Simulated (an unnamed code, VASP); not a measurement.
## One calculation of GaAsSe2, two programs

The input INCAR:

```
  ALGO = Normal
  EDIFF = 1E-6
  EDIFFG = -0.04
  ENCUT = 600
  GGA = PE
  IBRION = 2
  ISIF = 3
  ISMEAR = 0
  LASPH = T
  LCHARG = F
  LREAL = F
  LWAVE = F
  NELM = 60
  NSW = 90
  PREC = Accurate
  SIGMA = 0.1
```

The input KPOINTS:

```
k-points
0
Gamma
  6 6 2
```

POSCAR

```
GaAsSe2
1.0
    4.1523492700      0.0000000000      0.0000000000
   -2.0761746300      3.5960399500      0.0000000000
    0.0000000000      0.0000000000      7.6905634500
Ga As Se
1 1 2
Direct
    0.0000000000      0.0000000000      0.0000000000
    0.0000000000      0.0000000000      0.5000000000
    0.0000000000      0.0000000000      0.2778703100
    0.0000000000      0.0000000000      0.7221296900
```

Input for the unnamed code:

```yaml
crystal:
  lattice:
    - [4.15234927, 0.0, 0.0]
    - [-2.07617463, 3.59603995, 0.0]
    - [0.0, 0.0, 7.69056345]
  atoms:
    - { symbol: Ga, position: [0.0, 0.0, 0.0] }
    - { symbol: As, position: [0.0, 0.0, 0.5] }
    - { symbol: Se, position: [0.0, 0.0, 0.27787031] }
    - { symbol: Se, position: [0.0, 0.0, 0.72212969] }
basis:
  ecutwfc: 420
kpoints:
  mp_grid: { grid: [6, 6, 2] }
hamiltonian:
  xc: pbe
scf:
  occupations: { method: gaussian, width: 0.1 }
  lower_state_search: "off"
output:
  forces: true
  stress: true
  eigenvalues: true
relax:
  adjacent_minimum: "off"
  f_tol: 0.04
  max_steps: 70
  cell: { stress_tol: 0.4 }
```

Alike in both runs: task relaxation of cell and atoms; functional PBE; k mesh 6 × 6 × 2; occupations gaussian, width 0.1 eV; no spin polarisation.

|  | VASP | unnamed code |
| --- | --- | --- |
| version | VASP 6.6.1 | unnamed code |
| potentials or method | VASP PAW PBE potentials, release 64 (Ga_d, As, Se) | scalar-relativistic, plane waves, PAW |
| plane-wave cutoff (eV) | 600 | 420 |
| valence electrons in the cell | 30 | 60 |

|  | VASP | unnamed code | unnamed code less VASP |
| --- | --- | --- | --- |
| gap on the k mesh at the Fermi level, each at its own relaxed structure (eV) | none | none | - |
| relaxed volume (Å³/atom) | 21.84 | 35.17 | +13.328 |
| relaxed length of the cell vector where the two differ most in proportion (Å) | 2.844 | 4.105 | +1.2609 |

A gap of «none» marks a metal or a gap that the smearing closes. One of these differences is far larger than is usual between the two programs; its cause wasn't traced. VASP's potentials hold 30 valence electrons a cell and the unnamed code's 60, so a difference there can come from the potentials and not from the codes.

The k mesh is coarse, so the values compare programs but aren't converged. Noted on VASP's run: the volume moved by over 15 %.

Cost of the runs:

|  | unnamed code | VASP |
| --- | --- | --- |
| wall time | 31 s | not given |
| run on | 1 thread | 1 core |
| processor | Intel Xeon Platinum 8488C (Sapphire Rapids) | Intel Xeon 6975P-C (Granite Rapids) |
| launch command | `dft run input.yaml --threads 1 --pin off --max-ram 2560MiB --backend cpu --events-out ev --progress --plain --runs-dir out` | `mpirun -np 1 vasp_std > vasp.out` |

Each run was timed once on a shared host, so it is rough. The unnamed code's time covers its whole relaxation, of 11 steps. The unnamed code was a development build. These times show the scale of the cost.
